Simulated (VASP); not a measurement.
Input of a VASP 6.6.1 run:

Contents of INCAR:

```
PREC = Accurate
ENCUT = 550
EDIFF = 1E-8
ISMEAR = 0
SIGMA = 0.01
LREAL = F
LASPH = T
NELM = 120
ALGO = Normal
ISIF = 2
LWAVE = F
LCHARG = T
METAGGA = R2SCAN
LMIXTAU = T
IBRION = 6
NFREE = 2
POTIM = 0.015
NSW = 1
GGA_COMPAT = F
```

File KPOINTS:

```
Automatic mesh
0
Gamma
  6 6 6
```

Contents of POSCAR:

```
Na2S
1.0
    3.0380285626      3.0380285626      0.0000000000
   -3.0380285626      3.0380285626      0.0000000000
    0.0000000000      3.0380285626      3.0380285626
Na S
2 1
Direct
    0.2500000000      0.7500000000      0.5000000000
    0.7500000000      0.2500000000      0.5000000000
    0.0000000000      0.0000000000      0.0000000000
```

Potentials or basis: VASP PAW PBE potentials, release 64 (Na_pv, S).

Launch:

```bash
$ cat potpaw_PBE.64/Na_pv/POTCAR potpaw_PBE.64/S/POTCAR > POTCAR
$ mpirun -np 1 vasp_std > vasp.out
```

Question: Predict the highest phonon frequency at Γ, LO-TO splitting left out.

Answer: 314 cm⁻¹.

Phonon frequencies in cm⁻¹ (negative: imaginary):
```
              q point                       frequencies
(0.000, 0.000, 0.000)  -8 -8 -8 275 275 275 314 314 314
```

Caveat: the cell stands under pressure or tension, which shifts response properties.

The r2SCAN phonon run behind this needed 20 min (wall time) on one MPI rank of virtual AMD Turin. The host was shared with other jobs, which can slow a run.
